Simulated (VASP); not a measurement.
Input of a VASP 6.6.1 run:

INCAR

```
SYSTEM = MgO
  ALGO = Normal
  EDIFF = 1E-6
  ENCUT = 600
  GGA = PE
  GGA_COMPAT = .FALSE.
  ISIF = 2
  ISMEAR = 0
  IVDW = 12
  LASPH = .TRUE.
  LCHARG = .FALSE.
  LREAL = .FALSE.
  LWAVE = .FALSE.
  NBANDS = 11
  NELM = 120
  PREC = Accurate
  SIGMA = 0.01
```

The input KPOINTS:

```
k-points
0
G
  8 8 8
  0 0 0
```

Contents of POSCAR:

```
MgO
1.0
    0.0000000000      2.1565930333      2.1565930333
    2.1565930333      0.0000000000      2.1565930333
    2.1565930333      2.1565930333      0.0000000000
Mg O
1 1
Direct
    0.0000000000      0.0000000000      0.0000000000
    0.5000000000      0.5000000000      0.5000000000
```

Potentials or basis: VASP PAW PBE potentials, release 64 (Mg, O).

Launch:

```console
$ cat potpaw_PBE.64/Mg/POTCAR potpaw_PBE.64/O/POTCAR > POTCAR
$ mpirun -np 1 vasp_std > vasp.out
```

Task: What does it give for the band gap on the k mesh?

Result: 4.06 eV.

Task: Estimate the pressure.

Result: -11.2 GPa.

Caveat: three body term missing; the cell stands under tension. A hybrid or GW would open this gap; PBE tends to underestimate it.

The PBE+D3(BJ) single point behind this (2 atoms in its input) took 5.2 s of wall time on one MPI rank of Intel Xeon 8481C. The host was shared with other jobs.
